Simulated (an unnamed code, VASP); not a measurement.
## Two plane-wave programs on ZrIBr

```xyz
3
Lattice="3.7255 0.0000 0.0000 -1.8628 3.2264 0.0000 0.0000 0.0000 32.0000" Properties=species:S:1:pos:R:3 pbc="T T T"
Zr    0.0000    0.0000   16.0651
Br    0.0000    2.1509   17.8560
I     0.0000    2.1509   14.0788
```

Change from the starting cell: biaxial strain +0.020, atoms relaxed.

Alike in both runs: task relaxation of the atoms; functional PBE; dispersion D3(BJ); k mesh 9 × 9 × 1; occupations gaussian, width 0.02 eV; no spin polarisation.

|  | VASP | unnamed code |
| --- | --- | --- |
| version | VASP 6.6.1 | unnamed code |
| potentials or method | VASP PAW PBE potentials, release 64 (Zr_sv, Br, I), cutoff 450 eV | scalar-relativistic, plane waves, PAW |
| valence electrons in the cell | 26 | 36 |

|  | VASP | unnamed code | unnamed code less VASP |
| --- | --- | --- | --- |
| gap on the k mesh at the Fermi level, each at its own relaxed structure (eV) | 0.90 | 0.90 | 0.000 |

VASP's potentials hold 26 valence electrons a cell and the unnamed code's 36, so a difference there can come from the potentials and not from the codes. The unnamed code's warnings: stress scf threshold loose.

Neither program's run includes spin-orbit coupling.
